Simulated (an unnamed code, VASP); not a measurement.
**PtS2: VASP beside the unnamed code**

File POSCAR:

```
PtS2
1.0
    3.5733832589      0.0000000000      0.0000000000
   -1.7866916295      3.0946406797      0.0000000000
    0.0000000000      0.0000000000     29.6849614792
Pt S
1 2
Direct
    0.0000000000      0.0000000000      0.3031838194
    0.3333333333      0.6666666667      0.3443052543
    0.6666666667      0.3333333333      0.2620623845
```

File INCAR.step1:

```
SYSTEM = PtS2
PREC = Accurate ; ENCUT = 520
ISMEAR = 0 ; SIGMA = 0.01
LREAL = .FALSE. ; LASPH = .TRUE.
NELM = 150 ; MAGMOM = 0 0 0 0 0 0 0 0 0
LSORBIT = .TRUE. ; GGA_COMPAT = .FALSE.
LMAXMIX = 4 ; LDIPOL = .TRUE.
IDIPOL = 3 ; DIPOL = 0.5 0.5 0.303
NBANDS = 35 ; GGA = PE
ALGO = Normal ; EDIFF = 1E-4
LWAVE = .TRUE. ; LCHARG = .FALSE.
```

INCAR.step2

```
SYSTEM = PtS2
PREC = Accurate ; ENCUT = 520
EDIFF = 1E-6 ; ISMEAR = 0
SIGMA = 0.01 ; LREAL = .FALSE.
LASPH = .TRUE. ; NELM = 150
ALGO = Normal ; ISIF = 2
LWAVE = .FALSE. ; LCHARG = .FALSE.
MAGMOM = 0 0 0 0 0 0 0 0 0 ; LORBIT = 11
LSORBIT = .TRUE. ; GGA_COMPAT = .FALSE.
LORBMOM = .TRUE. ; LMAXMIX = 4
LDIPOL = .TRUE. ; IDIPOL = 3
DIPOL = 0.5 0.5 0.303 ; METAGGA = R2SCAN
LMIXTAU = .TRUE. ; NBANDS = 35
ISTART = 1
```

File KPOINTS:

```
regular mesh
0
G
  12 12 1
  0 0 0
```

Input for the unnamed code:

```yaml
crystal:
  lattice:
    - [3.5733832589, 0.0, 0.0]
    - [-1.7866916295, 3.0946406797, 0.0]
    - [0.0, 0.0, 29.6849614792]
  atoms:
    - { symbol: Pt, position: [0.0, 0.0, 0.3031838194] }
    - { symbol: S, position: [0.3333333333, 0.6666666667, 0.3443052543] }
    - { symbol: S, position: [0.6666666667, 0.3333333333, 0.2620623845] }
  periodic: [true, true, false]
kpoints:
  mp_grid: { grid: [12, 12, 1] }
  band_path:
    path:
      - [0.0, 0.0, 0.0]
      - [0.5, 0.0, 0.0]
      - [0.3333333333, 0.3333333333, 0.0]
      - [0.2, 0.0, 0.0]
      - [0.166667, 0.166667, 0.0]
      - [0.0, 0.236979, 0.0]
    npoints: 1
hamiltonian:
  xc: r2scan
scf:
  occupations: { method: fixed }
  n_extra_bands: 8
magnetization:
  noncollinear: true
  spin_orbit: true
output:
  forces: true
  stress: true
  eigenvalues: true
  write_density: true
  write_potential: true
  elf: true
  volumetric_format: npy
```

Change from the starting cell: hydrostatic strain +1.0%.

Alike in both runs: task single point; functional r2SCAN; k mesh 12 × 12 × 1; non-collinear spin, spin-orbit coupling.

```csv
,VASP,unnamed code
version,VASP 6.6.1,unnamed code
potentials or method,"VASP PAW PBE potentials, release 64 (Pt, S)","plane waves, PAW"
plane-wave cutoff (eV),520,500
occupations,"gaussian, width 0.01 eV",fixed
valence electrons in the cell,22,30
```

|  | VASP | unnamed code | unnamed code less VASP |
| --- | --- | --- | --- |
| rms of the force components (eV/Å) | 0.014 | 0.008 | -0.0062 |

VASP's potentials were made for PBE, not for r2SCAN. Atom by atom the forces differ by 0.006 eV/Å (rms over components). VASP's potentials hold 22 valence electrons a cell and the unnamed code's 30, so a difference there can come from the potentials and not from the codes. The unnamed code's warnings: xc potential rough in thin density.

Cost of the runs:

- unnamed code: 7.6 s of wall time on 1 NVIDIA H100 GPU, with 2 threads of an AMD EPYC 7R13 (Zen 3).

Each run was timed once on a shared host, so it is rough. A run may also have computed things that aren't shown. The unnamed code was a development build. These times show the scale of the cost.
